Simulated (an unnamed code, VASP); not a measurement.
**Two plane-wave programs on PbS**

File INCAR:

```
SYSTEM = PbS
PREC = Accurate ; ENCUT = 500
EDIFF = 1E-6 ; ISMEAR = 0
SIGMA = 0.01 ; LREAL = .FALSE.
LASPH = .TRUE. ; NELM = 120
ALGO = Normal ; ISIF = 2
LWAVE = .FALSE. ; LCHARG = .FALSE.
GGA = CA ; NBANDS = 17
GGA_COMPAT = .FALSE.
```

KPOINTS

```
Automatic mesh
0
G
  10 10 10
  0 0 0
```

File POSCAR:

```
PbS
1.0
    0.0000000000      2.9232642313      2.9232642313
    2.9232642313      0.0000000000      2.9232642313
    2.9232642313      2.9232642313      0.0000000000
Pb S
1 1
Direct
    0.5000000000      0.5000000000      0.5000000000
    0.0000000000      0.0000000000      0.0000000000
```

Input for the unnamed code:

```yaml
crystal:
  lattice:
    - [0.0, 2.9232642313, 2.9232642313]
    - [2.9232642313, 0.0, 2.9232642313]
    - [2.9232642313, 2.9232642313, 0.0]
  atoms:
    - { symbol: Pb, position: [0.5, 0.5, 0.5] }
    - { symbol: S, position: [0.0, 0.0, 0.0] }
basis:
  ecutwfc: 420
kpoints:
  mp_grid: { grid: [10, 10, 10] }
  band_path:
    path:
      - [[0.0, 0.0, 0.0], [0.5, 0.0, 0.5], [0.625, 0.25, 0.625]]
      - [[0.375, 0.375, 0.75], [0.0, 0.0, 0.0], [0.5, 0.5, 0.5], [0.5, 0.25, 0.75], [0.5, 0.0, 0.5]]
    npoints: 10
hamiltonian:
  xc: lda
  pseudopotentials: { kind: paw, paw: { folder: soft_1 } }
scf:
  occupations: { method: gaussian, width: 0.01 }
  n_extra_bands: 7
output:
  forces: true
  stress: true
  eigenvalues: true
```

Alike in both runs: task single point; functional LDA; k mesh 10 × 10 × 10; occupations gaussian, width 0.01 eV; no spin polarisation.

|  | VASP | unnamed code |
| --- | --- | --- |
| version | VASP 6.6.1 | unnamed code |
| potentials or method | VASP PAW LDA potentials, release 64 (Pb_d, S), cutoff 500 eV | scalar-relativistic, plane waves, PAW |
| valence electrons in the cell | 20 | 20 |

```csv
,VASP,unnamed code,unnamed code less VASP
gap on the k mesh at the Fermi level (eV),0.04,0.07,+0.033
least direct gap on the mesh (eV),0.04,0.07,+0.033
pressure (GPa),0.0,0.0,-0.06
```

LDA's correlation is that of Perdew and Zunger in VASP and of Perdew and Wang (1992) in the unnamed code.

Spin-orbit coupling is off throughout.

Run times:

- unnamed code: 1.9 s of wall time on 2 threads of an Arm Neoverse V1, started by `dft run input.yaml --threads 2 --pin off --max-ram 5120MiB --backend cpu --events-out ev --progress --plain --runs-dir out`.

Each run was timed once on a host shared with other jobs, which can slow it. A time includes anything else that the run computed. The unnamed code was a development build. These times show the scale of the cost.
